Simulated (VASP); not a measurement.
The system is Cr.

```
CELL_PARAMETERS angstrom
-1.39425 1.39425 1.39425
1.39425 -1.39425 1.39425
1.39425 1.39425 -1.39425
ATOMIC_POSITIONS crystal
Cr 0.00000 0.00000 0.00000
```

Base run:

| Quantity | Value |
| --- | --- |
| Program | VASP 6.6.1 |
| Functional | LDA |
| Potentials or basis | VASP PAW LDA potentials, release 64 (Cr_pv) |
| Cutoff | 520 eV |
| k mesh | 26 × 26 × 26 |
| Occupations | fermi-dirac, width 0.1 eV |
| Spin | no spin polarisation |

Its results: band gap on the k mesh zero (band 6 reaches 14.43 eV, above the bottom of band 7 at 10.73 eV); pressure 0.2 GPa.

Problem. The run is repeated on the same cell with these changes: cutoff from 520 eV to 500 eV; k mesh from 26 × 26 × 26 to 8 × 8 × 8. What comes out?

Solution. Band gap on the k mesh zero (band 6 reaches 14.41 eV, above the bottom of band 7 at 10.71 eV); pressure 0.8 GPa.

Caveats: some runs use coarse meshes; the run has no spin polarisation.

Timing: of two timed runs behind this (LDA single point), the shorter took 6.2 s of wall time and the longer 48 s, on one MPI rank of AMD EPYC 7R43 (Zen 3) or Intel Xeon 8259CL. Launch command: `mpirun -np 1 vasp_std > vasp.out`. The hosts were shared, so the times are rough.
